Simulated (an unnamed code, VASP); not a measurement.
V: VASP beside the unnamed code

```xyz
1
Lattice="0.0000 1.9261 1.9261 1.9261 0.0000 1.9261 1.9261 1.9261 0.0000" Properties=species:S:1:pos:R:3 pbc="T T T"
V     0.0000    0.0000    0.0000
```

Change from the starting cell: volume scaled by 1.05, crystal datasets.

Alike in both runs: task electric field gradients; functional PBE; k mesh 16 × 16 × 16; occupations fermi-dirac, width 0.05 eV; collinear spin.

|  | VASP | unnamed code |
| --- | --- | --- |
| version | VASP 6.6.1 | unnamed code |
| potentials or method | VASP PAW PBE potentials, release 64 (V_sv), cutoff 520 eV | all-electron PAW with datasets made for the crystal, scalar-relativistic |

```tsv
	VASP	unnamed code	unnamed code less VASP
pressure (GPa)	-4.4	-4.6	-0.21
net moment per atom (μB)	0.00	0.00	0.000
```

The unnamed code ran all-electron here, and VASP with PAW potentials. The unnamed code's warnings: seeded moment not kept.

Run times:

|  | VASP | unnamed code |
| --- | --- | --- |
| wall time | not given | 13 s |
| run on | 1 core | 1 thread |
| processor | Intel Xeon 6975P-C (Granite Rapids) | Intel Xeon 6975P-C (Granite Rapids) |
| launch command | `mpirun -np 1 vasp_std > vasp.out` | `dft run input.yaml --threads 1 --pin off --max-ram 3072MiB --backend cpu --events-out ev --progress --plain --runs-dir out` |

Each time is that of a single run on a shared host, so it is rough. A run may also have computed things that aren't shown. The unnamed code was a development build. These times show the scale of the cost.
